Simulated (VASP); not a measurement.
Write the native input for VASP 6.6.1 that does the following.

| Quantity | Value |
| --- | --- |
| Task | single point |
| Functional | B3LYP |
| Potentials or basis | VASP PAW PBE potentials, release 64 (Ag, Au) |
| Cutoff | 400 eV |
| k mesh | 5 × 5 × 5 |
| Occupations | fermi-dirac, width 0.05 eV |
| Spin | no spin polarisation |
| Dipole correction | no |
| Grid for exact exchange (PRECFOCK) | Normal |
| Further INCAR settings | ALGO = Normal; EDIFF = 1e-06; NBANDS = 18 |
| Share of exact exchange | 0.2 |

AgAu:

```xyz
2
Lattice="0.0000 2.8053 2.8053 2.8053 0.0000 2.8053 2.8053 2.8053 0.0000" Properties=species:S:1:pos:R:3 pbc="T T T"
Ag    2.8053    2.8053    2.8053
Au    0.0000    0.0000    0.0000
```

One way to write it, as run:

POSCAR

```
AgAu
1.0
    0.0000000000      2.8053225064      2.8053225064
    2.8053225064      0.0000000000      2.8053225064
    2.8053225064      2.8053225064      0.0000000000
Ag Au
1 1
Direct
    0.5000000000      0.5000000000      0.5000000000
    0.0000000000      0.0000000000      0.0000000000
```

INCAR.step1

```
  ALGO = Normal
  EDIFF = 1E-5
  ENCUT = 400
  GGA = PE
  GGA_COMPAT = False
  ISIF = 2
  ISMEAR = -1
  LASPH = True
  LREAL = False
  LWAVE = True
  NBANDS = 18
  NELM = 120
  PREC = Accurate
  SIGMA = 0.05
```

INCAR.step2

```
  AEXX = 0.2
  AGGAC = 0.81
  AGGAX = 0.72
  ALDAC = 0.19
  ALGO = Normal
  EDIFF = 1E-6
  ENCUT = 400
  GGA = B3
  GGA_COMPAT = False
  ISIF = 2
  ISMEAR = -1
  ISTART = 1
  LASPH = True
  LCHARG = True
  LELF = True
  LHFCALC = True
  LREAL = False
  LVHAR = True
  LWAVE = False
  NBANDS = 18
  NELM = 120
  PREC = Accurate
  PRECFOCK = Normal
  SIGMA = 0.05
```

KPOINTS

```
k-points
0
Gamma
  5 5 5
```

Potentials or basis: VASP PAW PBE potentials, release 64 (Ag, Au).

Launch:

```bash
$ cat potpaw_PBE.64/Ag/POTCAR potpaw_PBE.64/Au/POTCAR > POTCAR
$ cp INCAR.step1 INCAR
$ mpirun -np 1 vasp_std > vasp.out
$ cp INCAR.step2 INCAR
$ mpirun -np 1 vasp_std > vasp.out
```

It gave:

| Quantity | Value |
| --- | --- |
| Pressure | 0.0 GPa |
| Band gap on the k mesh | zero (bands 11 and 12 overlap by 0.87 eV) |

Caveat: the k points lie up to 0.39 Å⁻¹ apart, too coarse for converged energies and pressures of a metal; the PAW data sets were made with another functional, which shifts forces and pressure a little; spin-orbit coupling is left out, which moves the levels of the heavy elements.

Wall time 18 min on 1 thread of AMD EPYC 7R43 64-Core Processor (Zen 3), on a shared host, peak memory 0.13 GiB.
